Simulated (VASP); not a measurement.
## Si3As: single point with PBE

Crystal: Si3As.

```
Si As
1.0
     0.00000    3.16633    3.16633
     3.16633    0.00000    3.16633
     3.16633    3.16633    0.00000
Si As
3 1
Direct
  0.25000 0.25000 0.25000
  0.50000 0.50000 0.50000
  0.75000 0.75000 0.75000
  0.00000 0.00000 0.00000
```

The cell was generated, and may not be a known phase.

```json
{"Program": "VASP 6.6.1", "Task": "single point", "Functional": "PBE", "Potentials or basis": "VASP PAW PBE potentials, release 64 (Si, As)", "Cutoff": "520 eV", "k mesh": "12 × 12 × 12", "Occupations": "gaussian, width 0.1 eV", "Spin": "no spin polarisation"}
```

```yaml
Pressure: 0.1 GPa
Band_gap_on_the_k_mesh: zero (an odd number of electrons rules out a gap without spin polarisation)
```

Levels at points of the mesh, in eV from the Fermi level:
```
           k point  band 5  band 6  band 7  band 8  band 9  band 10  band 11  band 12
(0.00, 0.00, 0.00)   -3.53   -3.53   -2.66   -2.66   -2.66    -0.99    -0.99    -0.99
(0.50, 0.00, 0.00)   -4.42   -4.42   -3.56   -3.56    1.25     1.48     2.62     2.62
(0.50, 0.50, 0.00)   -6.61   -6.61    1.75    1.75    2.70     2.70     2.88     2.95
```

Wall time 74 s on 1 thread of Oxide Virtual Turin-like Processor, on a shared host, peak memory 0.21 GiB.

Caveat: an odd number of electrons without spin polarisation forces a metal; a magnetic or distorted state may lie lower.
